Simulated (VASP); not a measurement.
# AcSb3 (Pm-3m) in VASP: a series of runs

Runs on AcSb3. Level: PBEsol. Tasks: single point.

Everything below comes from runs of VASP 6.6.1. Logs are shortened: lines on timing, memory, paths and dates and some standing lists are left out, and cuts for length are marked.

## 1. The cell of the first run

Symmetry: Pm-3m, No. 221, cubic system. Conventional cell: a = 5.200 Å, b = 5.200 Å, c = 5.200 Å, α = 90.00°, β = 90.00°, γ = 90.00°. Ac (site symmetry m-3m) has 12 Sb at 3.68 Å within 4.8 Å. Sb (site symmetry 4/mmm) has 4 Ac at 3.68 Å and 8 Sb at 3.68 Å within 4.8 Å.

## 2. Single point, PBEsol (35.15 Å³/atom)

File INCAR:

```
PREC = Accurate
ENCUT = 500
EDIFF = 1E-6
ISMEAR = 0
SIGMA = 0.05
LREAL = False
LASPH = True
NELM = 200
ALGO = Normal
ISIF = 2
LWAVE = False
LCHARG = False
GGA = PS
NBANDS = 21
GGA_COMPAT = False
LMAXMIX = 6
```

File KPOINTS:

```
regular mesh
0
Gamma
  4 4 4
```

File POSCAR:

```
AcSb3
1.0
    5.2001262297      0.0000000000      0.0000000000
    0.0000000000      5.2001262297      0.0000000000
    0.0000000000      0.0000000000      5.2001262297
Ac Sb
1 3
Direct
    0.0000000000      0.0000000000      0.0000000000
    0.0000000000      0.5000000000      0.5000000000
    0.5000000000      0.5000000000      0.0000000000
    0.5000000000      0.0000000000      0.5000000000
```

Potentials or basis: VASP PAW PBE potentials, release 64 (Ac, Sb).

The run is started by

```sh
$ cat potpaw_PBE.64/Ac/POTCAR potpaw_PBE.64/Sb/POTCAR > POTCAR
$ mpirun -np 1 vasp_std > vasp.out
```

OUTCAR:

```text
PREC = Accurate
   ENCUT = 500
   EDIFF = 1E-6
   ISMEAR = 0
   LREAL = False
   LASPH = True
   NELM = 200
   ISIF = 2
   GGA = PS

 ion  position               nearest neighbor table
   1  0.000  0.000  0.000-   2 3.68   3 3.68   4 3.68   2 3.68   4 3.68   2 3.68   3 3.68   2 3.68
                             3 3.68   4 3.68   4 3.68   3 3.68
   2  0.000  0.500  0.500-   1 3.68   3 3.68   4 3.68   1 3.68   3 3.68   1 3.68   4 3.68   1 3.68
                             3 3.68   4 3.68   3 3.68   4 3.68
   3  0.500  0.500  0.000-   1 3.68   2 3.68   4 3.68   2 3.68   4 3.68   1 3.68   4 3.68   4 3.68
                             1 3.68   2 3.68   2 3.68   1 3.68
   4  0.500  0.000  0.500-   1 3.68   2 3.68   3 3.68   1 3.68   3 3.68   2 3.68   3 3.68   3 3.68
                             1 3.68   2 3.68   1 3.68   2 3.68

  LATTYP: Found a simple cubic cell.
 ALAT       =     5.2001262297

  Lattice vectors:

 A1 = (   5.2001262297,   0.0000000000,   0.0000000000)
 A2 = (   0.0000000000,   5.2001262297,   0.0000000000)
 A3 = (   0.0000000000,   0.0000000000,   5.2001262297)

Analysis of symmetry for initial positions (statically):
=====================================================================
 Subroutine PRICEL returns:
 Original cell was already a primitive cell.

 Routine SETGRP: Setting up the symmetry group for a
 simple cubic supercell.

 Subroutine GETGRP returns: Found 48 space group operations
 (whereof 48 operations were pure point group operations)
 out of a pool of 48 trial point group operations.

The static configuration has the point symmetry O_h .

Analysis of symmetry for dynamics (positions and initial velocities):
=====================================================================
 Subroutine PRICEL returns:
 Original cell was already a primitive cell.

 Routine SETGRP: Setting up the symmetry group for a
 simple cubic supercell.

 Subroutine GETGRP returns: Found 48 space group operations
 (whereof 48 operations were pure point group operations)
 out of a pool of 48 trial point group operations.

The dynamic configuration has the point symmetry O_h .

 Subroutine INISYM returns: Found 48 space group operations
 (whereof 48 operations are pure point group operations),
 and found     1 'primitive' translations

----------------------------------------------------------------------------------------

                                     Primitive cell

  volume of cell :     140.6182

  direct lattice vectors                    reciprocal lattice vectors
     5.200126230  0.000000000  0.000000000     0.192303024  0.000000000  0.000000000
     0.000000000  5.200126230  0.000000000     0.000000000  0.192303024  0.000000000
     0.000000000  0.000000000  5.200126230     0.000000000  0.000000000  0.192303024

  length of vectors
     5.200126230  5.200126230  5.200126230     0.192303024  0.192303024  0.192303024

  position of ions in fractional coordinates (direct lattice)
     0.000000000  0.000000000  0.000000000
     0.000000000  0.500000000  0.500000000
     0.500000000  0.500000000  0.000000000
     0.500000000  0.000000000  0.500000000

  ion indices of the primitive-cell ions
   primitive index   ion index
                 1           1
                 2           2
                 3           3
                 4           4

----------------------------------------------------------------------------------------

 KPOINTS: regular mesh

Automatic generation of k-mesh.
 Grid dimensions read from file:
 generate k-points for:    4    4    4

 Generating k-lattice:

  Cartesian coordinates                     Fractional coordinates (reciprocal lattice)
     0.048075756  0.000000000  0.000000000     0.250000000  0.000000000  0.000000000
     0.000000000  0.048075756  0.000000000     0.000000000  0.250000000  0.000000000
     0.000000000  0.000000000  0.048075756     0.000000000  0.000000000  0.250000000

  Length of vectors
     0.048075756  0.048075756  0.048075756

  Shift w.r.t. Gamma in fractional coordinates (k-lattice)
     0.000000000  0.000000000  0.000000000

 Subroutine IBZKPT returns following result:
 ===========================================

 Found     10 irreducible k-points:

 Following reciprocal coordinates:
            Coordinates               Weight
  0.000000  0.000000  0.000000      1.000000
  0.250000  0.000000  0.000000      6.000000
  0.500000  0.000000  0.000000      3.000000
  0.250000  0.250000  0.000000     12.000000
  0.500000  0.250000  0.000000     12.000000
  0.500000  0.500000  0.000000      3.000000
  0.250000  0.250000  0.250000      8.000000
  0.500000  0.250000  0.250000     12.000000
  0.500000  0.500000  0.250000      6.000000
  0.500000  0.500000  0.500000      1.000000
   k-points           NKPTS =     10   k-points in BZ     NKDIM =     10   number of bands    NBANDS=     21
   number of dos      NEDOS =    301   number of ions     NIONS =      4
   total plane-waves  NPLWV =  64000
   dimension x,y,z NGX =    40 NGY =   40 NGZ =   40
   dimension x,y,z NGXF=    80 NGYF=   80 NGZF=   80
   ions per type =               1   3
   NGX,Y,Z   is equivalent  to a cutoff of  12.79, 12.79, 12.79 a.u.
   NGXF,Y,Z  is equivalent  to a cutoff of  25.58, 25.58, 25.58 a.u.
 SYSTEM =  unknown system
   PREC   = accura    normal or accurate (medium, high low for compatibility)
   ISTART =      0    job   : 0-new  1-cont  2-samecut
   ICHARG =      2    charge: 1-file 2-atom 10-const
   ISPIN  =      1    spin polarized calculation?
   LNONCOLLINEAR =      F non collinear calculations
   LSORBIT =      F    spin-orbit coupling
   LASPH  =      T    aspherical Exc in radial PAW
   ENCUT  =  500.0 eV  36.75 Ry    6.06 a.u.   9.48  9.48  9.48*2*pi/ulx,y,z
   NELM   =    200;   NELMIN=  2; NELMDL= -5     # of ELM steps
   EDIFF  = 0.1E-05   stopping-criterion for ELM
   LREAL  =      F    real-space projection
   EDIFFG = 0.1E-04   stopping-criterion for IOM
   NSW    =      0    number of steps for IOM
   IBRION =     -1    ionic relax: 0-MD 1-quasi-New 2-CG
   NFREE  =      0    steps in history (QN), initial steepest desc. (CG)
   ISIF   =      2    stress and relaxation
   ISYM   =      2    0-nonsym 1-usesym 2-fastsym
   POTIM  = 0.5000    time-step for ionic-motion
   TEBEG  =    0.0;   TEEND  =   0.0 temperature during run
   PSTRESS=    0.0 pullay stress
   NELECT =      26.0000    total number of electrons
   NUPDOWN=      -1.0000    fix difference up-down
   EMIN   =  10.00;   EMAX   =-10.00  energy-range for DOS
[... 5 lines left out ...]
     AMIX     =   0.40;   BMIX     =  1.00
     AMIX_MAG =   1.60;   BMIX_MAG =  1.00
  volume/ion in A,a.u.               =      35.15       237.23
  Fermi-wavevector in a.u.,A,eV,Ry     =   0.932650  1.762453 11.834839  0.869836
  Thomas-Fermi vector in A             =   2.059270
   LORBIT       =      0    0 simple, 1 ext, 2 COOP (PROOUT), +10 PAW based schemes
   GGA     = PS    functional components
   LHFCALC =     F    Hartree Fock is set to
   AEXX    =    0.0000 exact exchange contribution
   IVDW    =     0    specifies the selected vdW correction
   LEPSILON=     F    determine dielectric tensor
   LRPA    =     F    only Hartree local field effects (RPA)
 non-spin polarized calculation
 Gauss-broadening in eV      SIGMA  =   0.05
  energy-cutoff  :      500.00
  volume of cell :      140.62
 maximum number of plane-waves:      3585
 NGX is ok and might be reduce to    40
   NGX = 19   NGY = 19   NGZ = 19

 number of electron      25.9999998 magnetization

 Free energy of the ion-electron system (eV)
  ---------------------------------------------------
  ext. energy  EPLUGINS =         0.00000000
  ---------------------------------------------------
  free energy    TOTEN  =       -19.89876578 eV

  energy without entropy =      -19.89346395  energy(sigma->0) =      -19.89611486

 E-fermi :   6.2240     XC(G=0):  -9.5457

 val. band max:        6.2099489683   @ k =   0.5000   0.2500   0.0000
 cond. band min:       6.3037813047   @ k =   0.5000   0.2500   0.2500
 fundamental gap:      0.0938323364
 Fermi energy:         6.2240156008

 k-point     1 :       0.0000    0.0000    0.0000
  band No.  band energies     occupation
      1     -29.7391      2.00000
      2      -9.4034      2.00000
      3      -9.4034      2.00000
      4      -9.4034      2.00000
      5      -4.5053      2.00000
      6      -1.6300      2.00000
[... 13 lines left out ...]
     20       8.4334      0.00000
     21       8.4334      0.00000

 k-point     2 :       0.2500    0.0000    0.0000
  band No.  band energies     occupation
      1     -29.7387      2.00000
      2      -9.4630      2.00000
      3      -9.3967      2.00000
      4      -9.3967      2.00000
      5      -4.1516      2.00000
      6      -2.1338      2.00000
[... 13 lines left out ...]
     20       9.0601      0.00000
     21       9.0669      0.00000

 k-point     3 :       0.5000    0.0000    0.0000
  band No.  band energies     occupation
      1     -29.7384      2.00000
      2      -9.5201      2.00000
      3      -9.3899      2.00000
      4      -9.3899      2.00000
      5      -3.4323      2.00000
      6      -2.9956      2.00000
[... 13 lines left out ...]
     20      10.0509      0.00000
     21      10.6594      0.00000
[... 121 lines left out ...]
 k-point     9 :       0.5000    0.5000    0.2500
  band No.  band energies     occupation
      1     -29.7371      2.00000
      2      -9.4744      2.00000
      3      -9.4744      2.00000
      4      -9.4194      2.00000
      5      -2.7729      2.00000
      6      -2.5838      2.00000
[... 13 lines left out ...]
     20       9.8355      0.00000
     21      10.0983      0.00000

 k-point    10 :       0.5000    0.5000    0.5000
  band No.  band energies     occupation
      1     -29.7367      2.00000
      2      -9.4605      2.00000
      3      -9.4605      2.00000
      4      -9.4605      2.00000
      5      -2.6404      2.00000
      6      -2.6404      2.00000
[... 13 lines left out ...]
     20       9.1152      0.00000
     21       9.1190      0.00000

------------------------ aborting loop because EDIFF is reached ----------------------------------------

  FORCE on cell =-STRESS in cart. coord.  units (eV):
  Direction    XX          YY          ZZ          XY          YZ          ZX
  --------------------------------------------------------------------------------------
  -------------------------------------------------------------------------------------
  Total       -7.4177153     -7.4177153     -7.4177153     -0.0000000     -0.0000000      0.0000000
  in kB      -84.5160293    -84.5160293    -84.5160293     -0.0000000     -0.0000000      0.0000000
  external PRESSURE =     -84.5160293 kB  Pullay stress =       0.0000000 kB

 VOLUME and BASIS-vectors are now :
 -----------------------------------------------------------------------------
  energy-cutoff  :      500.00
  volume of cell :      140.62
      direct lattice vectors                 reciprocal lattice vectors
     5.200126230  0.000000000  0.000000000     0.192303024  0.000000000  0.000000000
     0.000000000  5.200126230  0.000000000     0.000000000  0.192303024  0.000000000
     0.000000000  0.000000000  5.200126230     0.000000000  0.000000000  0.192303024

 POSITION                                       TOTAL-FORCE (eV/Angst)
 -----------------------------------------------------------------------------------
      0.00000      0.00000      0.00000         0.000000      0.000000      0.000000
      0.00000      2.60006      2.60006         0.000000      0.000000      0.000000
      2.60006      2.60006      0.00000         0.000000      0.000000      0.000000
      2.60006      0.00000      2.60006         0.000000      0.000000      0.000000
 -----------------------------------------------------------------------------------
    total drift:                                0.000000     -0.000000     -0.000000

  FREE ENERGIE OF THE ION-ELECTRON SYSTEM (eV)
  ---------------------------------------------------
  free  energy   TOTEN  =       -19.8987657817 eV

  energy  without entropy=      -19.8934639473  energy(sigma->0) =      -19.89611486
```

Wall time 58 s (1 thread of Intel Xeon 8259CL, shared host); peak memory 0.25 GiB.

Results:

* Free energy: -19.8988 eV
* Pressure: -8.5 GPa
* Band gap on the k mesh: zero (bands 13 and 14 overlap by 2.83 eV)

Levels at points of the mesh, in eV from the Fermi level:
| k point | band 11 | band 12 | band 13 | band 14 | band 15 | band 16 |
| --- | --- | --- | --- | --- | --- | --- |
| (0.00, 0.00, 0.00) | -0.34 | -0.34 | -0.34 | 1.02 | 1.02 | 1.14 |
| (0.50, 0.00, 0.00) | -1.96 | -1.19 | -1.19 | -0.59 | 1.03 | 1.03 |
| (0.50, 0.50, 0.00) | -2.05 | -1.10 | -1.03 | -1.03 | 1.18 | 1.90 |
| (0.50, 0.50, 0.50) | -3.12 | 0.79 | 1.80 | 1.80 | 1.80 | 2.53 |

Caveat: the cell stands under tension; the PAW data sets were made with another functional, which shifts forces and pressure a little; spin-orbit coupling is left out, which moves the levels of the heavy elements.

[end of part 1 of 2]

The gap in the log of VASP goes by the Fermi energy; the results here count the filled bands.